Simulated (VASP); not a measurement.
Here is a VASP 6.6.1 calculation.

INCAR

```
SYSTEM = MnAl3
PREC = Accurate ; ENCUT = 600
EDIFF = 1E-6 ; ISMEAR = 0
SIGMA = 0.1 ; LREAL = .False.
LASPH = .True. ; NELM = 80
ALGO = Normal ; ISIF = 3
LWAVE = .False. ; LCHARG = .False.
GGA = PS ; IBRION = 2
NSW = 80 ; EDIFFG = -0.01
```

KPOINTS

```
regular mesh
0
Gamma
  12 12 12
  0 0 0
```

Contents of POSCAR:

```
MnAl3
1.0
    0.0000000000      3.0078250317      3.0078250317
    3.0078250317      0.0000000000      3.0078250317
    3.0078250317      3.0078250317      0.0000000000
Al Mn
3 1
Direct
    0.2500000000      0.2500000000      0.2500000000
    0.7500000000      0.7500000000      0.7500000000
    0.5000000000      0.5000000000      0.5000000000
    0.0000000000      0.0000000000      0.0000000000
```

Potentials or basis: VASP PAW PBE potentials, release 64 (Al, Mn_pv).

The run is started by

```bash
$ cat potpaw_PBE.64/Al/POTCAR potpaw_PBE.64/Mn_pv/POTCAR > POTCAR
$ mpirun -np 1 vasp_std > vasp.out
```

Problem. What does it give for the relaxed cell?

Solution. a = 4.236 Å, b = 4.236 Å, c = 4.236 Å, α = 60.00°, β = 60.00°, γ = 60.00°.

Problem. Estimate the relaxed volume.

Solution. 13.43 Å³/atom.

Step by step:
| step | energy change (eV) | largest force (eV/Å) | pressure (GPa) | volume (Å³) |
| --- | --- | --- | --- | --- |
| 1 | 0.0000 | 0.0000 | -1.64 | 54.42 |
| 2 | -0.0023 | 0.0000 | 1.08 | 53.33 |
| 3 | -0.0036 | 0.0000 | -0.01 | 53.74 |

Caveat: the PAW data sets were made with another functional, which shifts forces and pressure a little; the run has no spin polarisation. Spin polarisation is off, so any magnetic state and its effect on volume and gap are missing.

The PBEsol cell relaxation behind this (4 atoms in its input) took 60 s of wall time on one MPI rank of Intel Xeon 6975P-C (Granite Rapids). The host was shared with other jobs.
